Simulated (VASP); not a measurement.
Write the native input for VASP 6.6.1 that does the following.

* Task: single point
* Functional: PBE
* Potentials or basis: VASP PAW PBE potentials, release 64 (Cr_pv)
* Cutoff: 520 eV
* k mesh: 10 × 10 × 15
* Occupations: fermi-dirac, width 0.1 eV
* Spin: no spin polarisation
* Dipole correction: no
* Further INCAR settings: ALGO = Normal; EDIFF = 1e-07; NBANDS = 25

The structure of Cr lies in POSCAR:

```
Cr
1.0
    4.0571007839      0.0000000000      0.0000000000
   -2.0285503919      3.5135523446      0.0000000000
    0.0000000000      0.0000000000      2.1948794123
Cr
3
Direct
    1.0000000000      0.0000000000      0.0000000000
    0.3333333333      0.6666666667      0.5000000000
    0.6666666667      0.3333333333      0.5000000000
```

This isn't the form of Cr at room conditions, which is bcc.

One way to write it, as run:

INCAR

```
PREC = Accurate
ENCUT = 520
EDIFF = 1E-7
ISMEAR = -1
SIGMA = 0.1
LREAL = F
LASPH = T
NELM = 60
ALGO = Normal
ISIF = 2
LWAVE = F
LCHARG = F
GGA = PE
NBANDS = 25
```

KPOINTS

```
Automatic mesh
0
Gamma
  10 10 15
```

Potentials or basis: VASP PAW PBE potentials, release 64 (Cr_pv).

Launch:

```bash
$ cat potpaw_PBE.64/Cr_pv/POTCAR > POTCAR
$ mpirun -np 1 vasp_std > vasp.out
```

Results of the run:

* Pressure: 39.2 GPa
* Band gap on the k mesh: zero (bands 18 and 19 overlap by 1.14 eV)

Caveat: the cell stands under pressure; the run has no spin polarisation.

Run time: 2.3 min on 1 thread of Intel Xeon 8259CL, with other jobs on the host, peak memory 0.19 GiB.
